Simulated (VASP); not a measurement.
Write the native input for VASP 6.6.1 that does the following.

| Property | Result |
| --- | --- |
| Task | single point |
| Functional | PBE |
| Potentials or basis | VASP PAW PBE potentials, release 64 (Cr_pv) |
| Cutoff | 520 eV |
| k mesh | 26 × 26 × 26 |
| Occupations | gaussian, width 0.1 eV |
| Spin | no spin polarisation |
| Dipole correction | no |
| Further INCAR settings | ALGO = Fast; EDIFF = 1e-06; NBANDS = 12 |

The structure of Cr lies in POSCAR:

```
Cr
1.0
   -1.4240761252      1.4240761252      1.4240761252
    1.4240761252     -1.4240761252      1.4240761252
    1.4240761252      1.4240761252     -1.4240761252
Cr
1
Direct
    0.0000000000      0.0000000000      0.0000000000
```

The input as run:

INCAR

```
PREC     = Accurate       # precision mode
ENCUT    = 520            # plane-wave cutoff, eV
EDIFF    = 1E-6           # SCF threshold, eV
ISMEAR   = 0              # smearing method
SIGMA    = 0.1            # smearing width, eV
LREAL    = F              # projectors in reciprocal space
LASPH    = T              # aspherical terms in the spheres
NELM     = 60             # most SCF steps
ALGO     = Fast           # electronic algorithm
ISIF     = 2              # what is computed and relaxed
LWAVE    = F              # write WAVECAR
LCHARG   = F              # write CHGCAR
GGA      = PE             # functional
NBANDS   = 12             # bands
```

KPOINTS

```
Automatic mesh
0
Gamma
  26 26 26
```

Potentials or basis: VASP PAW PBE potentials, release 64 (Cr_pv).

Run with:

```bash
$ cat potpaw_PBE.64/Cr_pv/POTCAR > POTCAR
$ mpirun -np 1 vasp_std > vasp.out
```

It gave:

```json
{
  "Pressure": "-0.3 GPa",
  "Band gap on the k mesh": "zero (bands 6 and 7 overlap by 3.35 eV)"
}
```

Caveat: the run has no spin polarisation.

Wall time 88 s on 1 thread of Intel Xeon 8259CL, with other jobs on the host, peak memory 0.17 GiB.
